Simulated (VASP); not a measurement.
# B2As3: single point with PBE

The system is B2As3.

```
B As
1.0
     3.30681    0.00000    0.00000
    -1.65340    2.86378    0.00000
     0.00000    0.00000    8.02830
B As
2 3
Direct
  0.33333 0.66667 0.20006
  0.66667 0.33333 0.79994
  0.00000 0.00000 0.00000
  0.33333 0.66667 0.68871
  0.66667 0.33333 0.31129
```

```yaml
Program: VASP 6.6.1
Task: single point
Functional: PBE
Potentials_or_basis: VASP PAW PBE potentials, release 64 (B, As)
Cutoff: 520 eV
k_mesh: 12 × 12 × 6
Occupations: gaussian, width 0.1 eV
Spin: no spin polarisation
```

- Pressure: 0.4 GPa
- Largest force: 0.056 eV/Å
- Band gap on the k mesh: zero (an odd number of electrons rules out a gap without spin polarisation)

Forces on the atoms (eV/Å):
```
B    0.000  0.000 -0.039
B    0.000  0.000  0.039
As   0.000  0.000  0.000
As   0.000  0.000 -0.056
As   0.000  0.000  0.056
```

Stress tensor (GPa, compression positive):
```
0.38 0.00 0.00
0.00 0.38 0.00
0.00 0.00 0.30
```

Levels at points of the mesh, in eV from the Fermi level:
| k point | band 8 | band 9 | band 10 | band 11 | band 12 | band 13 |
| --- | --- | --- | --- | --- | --- | --- |
| (0.00, 0.00, 0.00) | -0.34 | -0.34 | 1.37 | 1.37 | 2.19 | 3.65 |
| (0.50, 0.00, 0.00) | -2.49 | -2.14 | -1.98 | -0.42 | 0.14 | 1.18 |
| (0.00, 0.00, 0.50) | -0.42 | -0.34 | -0.34 | 1.33 | 1.33 | 3.95 |
| (0.50, 0.00, 0.50) | -3.24 | -2.85 | -2.64 | 0.24 | 1.29 | 1.43 |

It took 110 s on 1 thread of Intel(R) Xeon(R) Platinum 8488C (Sapphire Rapids), with other jobs on the host, peak memory 0.27 GiB.

Caveat: this functional lacks dispersion, which binds layers or chains, so the pressure and a relaxed spacing across them are unreliable; an odd number of electrons without spin polarisation forces a metal; a magnetic or distorted state may lie lower.
